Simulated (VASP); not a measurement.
A run of VASP 6.6.1 is set up as follows.

Contents of INCAR:

```
PREC = Accurate
ENCUT = 600
EDIFF = 1E-6
ISMEAR = 0
SIGMA = 0.1
LREAL = False
LASPH = True
NELM = 100
ALGO = Normal
ISIF = 3
LWAVE = False
LCHARG = False
GGA = PE
IBRION = 2
NSW = 90
EDIFFG = -0.04
```

Contents of KPOINTS:

```
Automatic mesh
0
Gamma
  4 4 4
```

Contents of POSCAR:

```
CdPtC2N2
1.0
    5.6222922197     -2.2371775228      0.0000000000
    5.6222922197      2.2371775228      0.0000000000
   -1.7428624483      0.0000000000      4.2597328627
Cd Pt C N
1 1 2 2
Direct
    0.0000000000      0.0000000000      0.0000000000
    0.5000000000      0.5000000000      0.5000000000
    0.2033649426      0.2033649426      0.2015342654
    0.7966350574      0.7966350574      0.7984657346
    0.3152075853      0.3152075853      0.3160273045
    0.6847924147      0.6847924147      0.6839726955
```

Potentials or basis: VASP PAW PBE potentials, release 64 (Cd, Pt, C, N).

Run with:

```sh
$ cat potpaw_PBE.64/Cd/POTCAR potpaw_PBE.64/Pt/POTCAR potpaw_PBE.64/C/POTCAR potpaw_PBE.64/N/POTCAR > POTCAR
$ mpirun -np 1 vasp_std > vasp.out
```

(1) Predict the relaxed volume.

(2) Estimate the space group after relaxing (to 0.1 Å).

Answers

(1) 17.87 Å³/atom.

(2) C2/m (No. 12).

Cost: the PBE cell relaxation behind this (6 atoms in its input) needed 5 min of wall time on one MPI rank of AMD EPYC 7R13 (Zen 3). The host was shared, so the time is rough.
